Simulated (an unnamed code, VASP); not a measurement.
**GePt: VASP beside the unnamed code**

```
Pt Ge
1.0
     5.72640    0.00000    0.00000
     0.00000    3.70818    0.00000
     0.00000    0.00000    6.09779
Pt Ge
4 4
Direct
  0.99824 0.75000 0.19133
  0.00176 0.25000 0.80867
  0.50176 0.25000 0.69133
  0.49824 0.75000 0.30867
  0.81601 0.75000 0.58805
  0.18399 0.25000 0.41195
  0.68399 0.25000 0.08805
  0.31601 0.75000 0.91195
```

Alike in both runs: functional PBEsol; k mesh 4 × 6 × 4; occupations gaussian, width 0.1 eV; no spin polarisation.

The unnamed code relaxed the structure, and its values are those at the end. VASP's run is a single point on that final structure, the one shown.

```csv
,VASP,unnamed code
version,VASP 6.6.1,unnamed code
potentials or method,"VASP PAW PBE potentials, release 64 (Pt, Ge_d)","scalar-relativistic, plane waves, PAW"
plane-wave cutoff (eV),500,420
valence electrons in the cell,96,128
```

The unnamed code gave:

```
gap on the k mesh at the Fermi level (eV) : none
pressure (GPa)                            : -0.3
rms of the force components (eV/Å)        : 0.025
```

**Question.** What did VASP give for the same quantities?

**Answer.** gap on the k mesh at the Fermi level (eV): none; pressure (GPa): -0.3; rms of the force components (eV/Å): 0.024.

VASP's potentials were made for PBE, not for PBEsol. A gap of «none» marks a metal or a gap that the smearing closes. VASP's potentials hold 96 valence electrons a cell and the unnamed code's 128, so a difference there can come from the potentials and not from the codes.

Spin-orbit coupling is off throughout.

Time and hardware:

- unnamed code: 63 s of wall time on 2 threads of an Arm Neoverse V1, started by `dft run input.yaml --threads 2 --pin off --max-ram 5120MiB --backend cpu --events-out ev --progress --plain --runs-dir out`.

Each time is that of a single run on a shared host, so it is rough. The unnamed code's time covers its whole relaxation, of 5 steps. The unnamed code was a development build. These times show the scale of the cost.
